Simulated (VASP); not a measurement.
Input of a VASP 6.6.1 run:

INCAR

```
SYSTEM = Pd
  ALGO = Normal
  EDIFF = 1E-6
  ENCUT = 500
  GGA = PS
  GGA_COMPAT = .False.
  ISIF = 2
  ISMEAR = -1
  LASPH = .True.
  LCHARG = .False.
  LREAL = .False.
  LWAVE = .False.
  NBANDS = 11
  NELM = 120
  PREC = Accurate
  SIGMA = 0.05
```

File KPOINTS:

```
k-points
0
Gamma
  19 19 19
  0 0 0
```

File POSCAR:

```
Pd
1.0
    0.0000000000      1.7189264666      1.7189264666
    1.7189264666      0.0000000000      1.7189264666
    1.7189264666      1.7189264666      0.0000000000
Pd
1
Direct
    0.0000000000      0.0000000000      0.0000000000
```

Potentials or basis: VASP PAW PBE potentials, release 64 (Pd).

Run with:

```sh
$ cat potpaw_PBE.64/Pd/POTCAR > POTCAR
$ mpirun -np 1 vasp_std > vasp.out
```

Question: What does it give for the pressure?

Answer: 189.8 GPa.

Question: What does it give for the band gap on the k mesh?

Answer: Zero (bands 5 and 6 overlap by 2.98 eV).

Caveat: the cell stands under pressure; the PAW data sets were made with another functional, which shifts forces and pressure a little.

Timing: the PBEsol single point behind this took 23 s (wall time) on one MPI rank of Intel Xeon 8259CL. The host was shared with other jobs, which can slow a run.
